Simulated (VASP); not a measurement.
Runs of VASP 6.6.1 on ZrB2. The structure is that of space group P6/mmm (No. 191), or close to it. The cells are those of the table. 

```csv
task,cell,cutoff (eV),gap on the mesh (eV),pressure (GPa),largest force (eV/Å)
electric field gradients,"a = 3.166, b = 3.124, c = 3.521 Å, angles 89.4, 88.3, 118.7°, 3 atoms",520,none,-6.1,0.06
single point,"a = 3.165, b = 3.138, c = 3.520 Å, angles 89.6, 88.8, 119.1°, 3 atoms",520,none,-6.5,0.04
single point,"a = 3.165, b = 3.179, c = 3.520 Å, angles 90.2, 90.6, 120.4°, 3 atoms",520,none,-6.7,0.02
electric field gradients,"a = 3.260, b = 3.260, c = 3.520 Å, angles 90.0, 90.0, 120.0°, 3 atoms",420,none,(a),-
```

Alike in all rows: level LDA; potentials or basis VASP PAW LDA potentials, release 64 (Zr_sv, B); no spin polarisation; k mesh 12 × 12 × 9; smearing fermi-dirac 0.05 eV.

Problem. Fill in the values left out.

Solution. (a) -19.4.

Caveats: the cell stands under tension (at least some runs); the stress differs along the axes, from -23 to -12 GPa (at least some runs).

A k mesh can miss the band edges, and the runs leave out spin-orbit coupling on Zr.

A gap of «none» marks levels without a gap at the run's occupations.

Timing: 4 timed runs behind this (inputs of 3 atoms) took 23 s to 1.8 min of wall time each, on one MPI rank of Intel Xeon 8481C. Launch command: `mpirun -np 1 vasp_std > vasp.out`. The hosts were shared, so the times are rough.
